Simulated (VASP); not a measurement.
# HgTe (F-43m) in VASP: single point with PBE

Aim: the single point of HgTe with PBE.

Everything below comes from runs of VASP 6.6.1. Logs are shortened: lines on timing, memory, paths and dates and some standing lists are left out, and cuts for length are marked.

### 1 The cell of the first run

The structure is cubic, space group F-43m (No. 216). The conventional cell has a = 6.651 Å, b = 6.651 Å, c = 6.651 Å, α = 90.00°, β = 90.00°, γ = 90.00°. Within 3.8 Å of Hg (site symmetry -43m) lie 4 Te at 2.88 Å. Te (site symmetry -43m) has 4 Hg at 2.88 Å within 3.8 Å.

### 2 Single point, PBE

Contents of INCAR:

```
PREC     = Accurate       # precision mode
ENCUT    = 500            # plane-wave cutoff, eV
EDIFF    = 1E-6           # SCF threshold, eV
ISMEAR   = 0              # smearing method
SIGMA    = 0.1            # smearing width, eV
LREAL    = F              # projectors in reciprocal space
LASPH    = T              # aspherical terms in the spheres
NELM     = 120            # most SCF steps
ALGO     = Normal         # electronic algorithm
ISIF     = 2              # what is computed and relaxed
LWAVE    = F              # write WAVECAR
LCHARG   = F              # write CHGCAR
GGA      = PE             # functional
NBANDS   = 16             # bands
GGA_COMPAT= F
```

Contents of KPOINTS:

```
regular mesh
0
Gamma
  12 12 12
```

Contents of POSCAR:

```
HgTe
1.0
    0.0000000000      3.3254362891      3.3254362891
    3.3254362891      0.0000000000      3.3254362891
    3.3254362891      3.3254362891      0.0000000000
Hg Te
1 1
Direct
    0.0000000000      0.0000000000      0.0000000000
    0.2500000000      0.2500000000      0.2500000000
```

Potentials or basis: VASP PAW PBE potentials, release 64 (Hg, Te).

Launch:

```console
cat potpaw_PBE.64/Hg/POTCAR potpaw_PBE.64/Te/POTCAR > POTCAR
mpirun -np 1 vasp_std > vasp.out
```

OUTCAR:

```text
PREC = Accurate
   ENCUT = 500
   EDIFF = 1E-6
   ISMEAR = 0
   LREAL = F
   LASPH = T
   NELM = 120
   ISIF = 2
   GGA = PE

 ion  position               nearest neighbor table
   1  0.000  0.000  0.000-   2 2.88   2 2.88   2 2.88   2 2.88
   2  0.250  0.250  0.250-   1 2.88   1 2.88   1 2.88   1 2.88

  LATTYP: Found a face centered cubic cell.
 ALAT       =     6.6508725782

  Lattice vectors:

 A1 = (   0.0000000000,   3.3254362891,   3.3254362891)
 A2 = (   3.3254362891,   0.0000000000,   3.3254362891)
 A3 = (   3.3254362891,   3.3254362891,   0.0000000000)

Analysis of symmetry for initial positions (statically):
=====================================================================
 Subroutine PRICEL returns:
 Original cell was already a primitive cell.

 Routine SETGRP: Setting up the symmetry group for a
 face centered cubic supercell.

 Subroutine GETGRP returns: Found 24 space group operations
 (whereof 24 operations were pure point group operations)
 out of a pool of 48 trial point group operations.

The static configuration has the point symmetry T_d .

Analysis of symmetry for dynamics (positions and initial velocities):
=====================================================================
 Subroutine PRICEL returns:
 Original cell was already a primitive cell.

 Routine SETGRP: Setting up the symmetry group for a
 face centered cubic supercell.

 Subroutine GETGRP returns: Found 24 space group operations
 (whereof 24 operations were pure point group operations)
 out of a pool of 48 trial point group operations.

The dynamic configuration has the point symmetry T_d .

 Subroutine INISYM returns: Found 24 space group operations
 (whereof 24 operations are pure point group operations),
 and found     1 'primitive' translations

----------------------------------------------------------------------------------------

                                     Primitive cell

  volume of cell :      73.5489

  direct lattice vectors                    reciprocal lattice vectors
     0.000000000  3.325436289  3.325436289    -0.150356211  0.150356211  0.150356211
     3.325436289  0.000000000  3.325436289     0.150356211 -0.150356211  0.150356211
     3.325436289  3.325436289  0.000000000     0.150356211  0.150356211 -0.150356211

  length of vectors
     4.702877101  4.702877101  4.702877101     0.260424597  0.260424597  0.260424597

  position of ions in fractional coordinates (direct lattice)
     0.000000000  0.000000000  0.000000000
     0.250000000  0.250000000  0.250000000

  ion indices of the primitive-cell ions
   primitive index   ion index
                 1           1
                 2           2

----------------------------------------------------------------------------------------

 KPOINTS: regular mesh

Automatic generation of k-mesh.
 Grid dimensions read from file:
 generate k-points for:   12   12   12

 Generating k-lattice:

  Cartesian coordinates                     Fractional coordinates (reciprocal lattice)
    -0.012529684  0.012529684  0.012529684     0.083333333  0.000000000  0.000000000
     0.012529684 -0.012529684  0.012529684     0.000000000  0.083333333  0.000000000
     0.012529684  0.012529684 -0.012529684     0.000000000  0.000000000  0.083333333

  Length of vectors
     0.021702050  0.021702050  0.021702050

  Shift w.r.t. Gamma in fractional coordinates (k-lattice)
     0.000000000  0.000000000  0.000000000

 Subroutine IBZKPT returns following result:
 ===========================================

 Found     72 irreducible k-points:

 Following reciprocal coordinates:
            Coordinates               Weight
  0.000000  0.000000  0.000000      1.000000
  0.083333  0.000000  0.000000      8.000000
  0.166667  0.000000  0.000000      8.000000
  0.250000  0.000000  0.000000      8.000000
  0.333333  0.000000  0.000000      8.000000
  0.416667  0.000000  0.000000      8.000000
[... 16 lines left out ...]
  0.500000  0.166667  0.000000     24.000000
 -0.416667  0.166667  0.000000     24.000000
 [... further k-points ...]
   k-points           NKPTS =     72   k-points in BZ     NKDIM =     72   number of bands    NBANDS=     16
   number of dos      NEDOS =    301   number of ions     NIONS =      2
   total plane-waves  NPLWV =  46656
   dimension x,y,z NGX =    36 NGY =   36 NGZ =   36
   dimension x,y,z NGXF=    72 NGYF=   72 NGZF=   72
   ions per type =               1   1
   NGX,Y,Z   is equivalent  to a cutoff of  12.73, 12.73, 12.73 a.u.
   NGXF,Y,Z  is equivalent  to a cutoff of  25.45, 25.45, 25.45 a.u.
 SYSTEM =  unknown system
   PREC   = accura    normal or accurate (medium, high low for compatibility)
   ISTART =      0    job   : 0-new  1-cont  2-samecut
   ICHARG =      2    charge: 1-file 2-atom 10-const
   ISPIN  =      1    spin polarized calculation?
   LNONCOLLINEAR =      F non collinear calculations
   LSORBIT =      F    spin-orbit coupling
   LASPH  =      T    aspherical Exc in radial PAW
   ENCUT  =  500.0 eV  36.75 Ry    6.06 a.u.   8.57  8.57  8.57*2*pi/ulx,y,z
   NELM   =    120;   NELMIN=  2; NELMDL= -5     # of ELM steps
   EDIFF  = 0.1E-05   stopping-criterion for ELM
   LREAL  =      F    real-space projection
   EDIFFG = 0.1E-04   stopping-criterion for IOM
   NSW    =      0    number of steps for IOM
   IBRION =     -1    ionic relax: 0-MD 1-quasi-New 2-CG
   NFREE  =      0    steps in history (QN), initial steepest desc. (CG)
   ISIF   =      2    stress and relaxation
   ISYM   =      2    0-nonsym 1-usesym 2-fastsym
   POTIM  = 0.5000    time-step for ionic-motion
   TEBEG  =    0.0;   TEEND  =   0.0 temperature during run
   PSTRESS=    0.0 pullay stress
   NELECT =      18.0000    total number of electrons
   NUPDOWN=      -1.0000    fix difference up-down
   EMIN   =  10.00;   EMAX   =-10.00  energy-range for DOS
   EFERMI =   0.00;   METHOD = LEGACY
   ISMEAR =     0;   SIGMA  =   0.10  broadening in eV -4-tet -1-fermi 0-gaus
   EFERMI_NEDOS =   21; number of points for ismear=-14 and -15
   IALGO  =     38    algorithm
   IMIX   =      4    mixing-type and parameters
     AMIX     =   0.40;   BMIX     =  1.00
     AMIX_MAG =   1.60;   BMIX_MAG =  1.00
  volume/ion in A,a.u.               =      36.77       248.17
  Fermi-wavevector in a.u.,A,eV,Ry     =   1.024017  1.935111 14.267208  1.048610
  Thomas-Fermi vector in A             =   2.157781
   LORBIT       =      0    0 simple, 1 ext, 2 COOP (PROOUT), +10 PAW based schemes
   GGA     = PE    functional components
   LHFCALC =     F    Hartree Fock is set to
   AEXX    =    0.0000 exact exchange contribution
   IVDW    =     0    specifies the selected vdW correction
   LEPSILON=     F    determine dielectric tensor
   LRPA    =     F    only Hartree local field effects (RPA)
 non-spin polarized calculation
 Gauss-broadening in eV      SIGMA  =   0.10
  energy-cutoff  :      500.00
  volume of cell :       73.55
 maximum number of plane-waves:      1893
 NGX is ok and might be reduce to    36

 number of electron      17.9999998 magnetization

 Free energy of the ion-electron system (eV)
  ---------------------------------------------------
  ext. energy  EPLUGINS =         0.00000000
  ---------------------------------------------------
  free energy    TOTEN  =        -3.65190899 eV

  energy without entropy =       -3.65174457  energy(sigma->0) =       -3.65182678

 E-fermi :   2.3053     XC(G=0):  -8.3579

 val. band max:        2.2336947373   @ k =   0.0000   0.0000   0.0000
 cond. band min:       2.5866688096   @ k =   0.0833   0.0000   0.0000
 fundamental gap:      0.3529740722
 Fermi energy:         2.3053316968

 k-point     1 :       0.0000    0.0000    0.0000
  band No.  band energies     occupation
      1      -9.1799      2.00000
      2      -4.6572      2.00000
      3      -4.6572      2.00000
      4      -4.6572      2.00000
      5      -4.2250      2.00000
      6      -4.2250      2.00000
[... 8 lines left out ...]
     15      11.6628      0.00000
     16      11.6628      0.00000

 k-point     2 :       0.0833    0.0000    0.0000
  band No.  band energies     occupation
      1      -9.1507      2.00000
      2      -4.6491      2.00000
      3      -4.6491      2.00000
      4      -4.6445      2.00000
      5      -4.2258      2.00000
      6      -4.2258      2.00000
[... 8 lines left out ...]
     15      11.2006      0.00000
     16      11.2006      0.00000

 k-point     3 :       0.1667    0.0000    0.0000
  band No.  band energies     occupation
      1      -9.0695      2.00000
      2      -4.6276      2.00000
      3      -4.6276      2.00000
      4      -4.5995      2.00000
      5      -4.2268      2.00000
      6      -4.2268      2.00000
[... 8 lines left out ...]
     15      10.7993      0.00000
     16      10.7993      0.00000

 k-point     4 :       0.2500    0.0000    0.0000
  band No.  band energies     occupation
      1      -8.9545      2.00000
      2      -4.6002      2.00000
      3      -4.6002      2.00000
      4      -4.5041      2.00000
      5      -4.2253      2.00000
      6      -4.2253      2.00000
[... 8 lines left out ...]
     15      10.7361      0.00000
     16      10.7361      0.00000
[... 324 lines left out ...]
 k-point    22 :       0.4167    0.1667    0.0000
  band No.  band energies     occupation
      1      -8.7354      2.00000
      2      -4.5513      2.00000
      3      -4.5184      2.00000
      4      -4.3233      2.00000
      5      -4.1999      2.00000
      6      -4.1518      2.00000
[... 8 lines left out ...]
     15      11.5997      0.00000
     16      12.2409      0.00000

 k-point    23 :       0.5000    0.1667    0.0000
  band No.  band energies     occupation
      1      -8.6705      2.00000
      2      -4.5386      2.00000
      3      -4.5120      2.00000
      4      -4.2604      2.00000
      5      -4.2038      2.00000
      6      -3.9864      2.00000
[... 8 lines left out ...]
     15      11.7779      0.00000
     16      12.2732      0.00000

 k-point    24 :      -0.4167    0.1667    0.0000
  band No.  band energies     occupation
      1      -8.6621      2.00000
      2      -4.5338      2.00000
      3      -4.5181      2.00000
      4      -4.2355      2.00000
      5      -4.2154      2.00000
      6      -3.9483      2.00000
[... 8 lines left out ...]
     15      11.4949      0.00000
     16      11.7465      0.00000

 [... further k-points ...]

------------------------ aborting loop because EDIFF is reached ----------------------------------------

  FORCE on cell =-STRESS in cart. coord.  units (eV):
  Direction    XX          YY          ZZ          XY          YZ          ZX
  --------------------------------------------------------------------------------------
  -------------------------------------------------------------------------------------
  Total        0.0209392      0.0209392      0.0209392     -0.0000000     -0.0000000      0.0000000
  in kB        0.4561358      0.4561358      0.4561358     -0.0000000     -0.0000000      0.0000000
  external PRESSURE =       0.4561358 kB  Pullay stress =       0.0000000 kB

 VOLUME and BASIS-vectors are now :
 -----------------------------------------------------------------------------
  energy-cutoff  :      500.00
  volume of cell :       73.55
      direct lattice vectors                 reciprocal lattice vectors
     0.000000000  3.325436289  3.325436289    -0.150356211  0.150356211  0.150356211
     3.325436289  0.000000000  3.325436289     0.150356211 -0.150356211  0.150356211
     3.325436289  3.325436289  0.000000000     0.150356211  0.150356211 -0.150356211

 POSITION                                       TOTAL-FORCE (eV/Angst)
 -----------------------------------------------------------------------------------
      0.00000      0.00000      0.00000        -0.000000      0.000000     -0.000000
      1.66272      1.66272      1.66272         0.000000     -0.000000      0.000000
 -----------------------------------------------------------------------------------
    total drift:                                0.000000      0.000000      0.000000

  FREE ENERGIE OF THE ION-ELECTRON SYSTEM (eV)
  ---------------------------------------------------
  free  energy   TOTEN  =        -3.6519089930 eV

  energy  without entropy=       -3.6517445672  energy(sigma->0) =       -3.65182678
```

Run time: 43 s. Hardware: 1 thread of Intel Xeon (Emerald Rapids), shared host; peak memory 0.26 GiB.

Results:

* Free energy: -3.6519 eV
* Pressure: 0.0 GPa
* Band gap on the k mesh: zero (filled and empty bands touch)

Levels at points of the mesh, in eV from the Fermi level:
| k point | band 6 | band 7 | band 8 | band 9 | band 10 | band 11 | band 12 | band 13 |
| --- | --- | --- | --- | --- | --- | --- | --- | --- |
| (0.00, 0.00, 0.00) | -6.53 | -1.00 | -0.07 | -0.07 | -0.07 | 4.30 | 4.30 | 4.30 |
| (0.50, 0.00, 0.00) | -6.28 | -5.02 | -0.90 | -0.90 | 0.63 | 5.04 | 5.04 | 6.73 |
| (0.50, 0.50, 0.00) | -6.17 | -5.05 | -2.00 | -2.00 | 1.84 | 2.64 | 7.85 | 8.44 |

Caveat: semilocal functionals underestimate gaps, and a narrow one can read as zero; spin-orbit coupling is left out, which moves the levels of the heavy elements.

The gap in the log of VASP goes by the Fermi energy; the results here count the filled bands.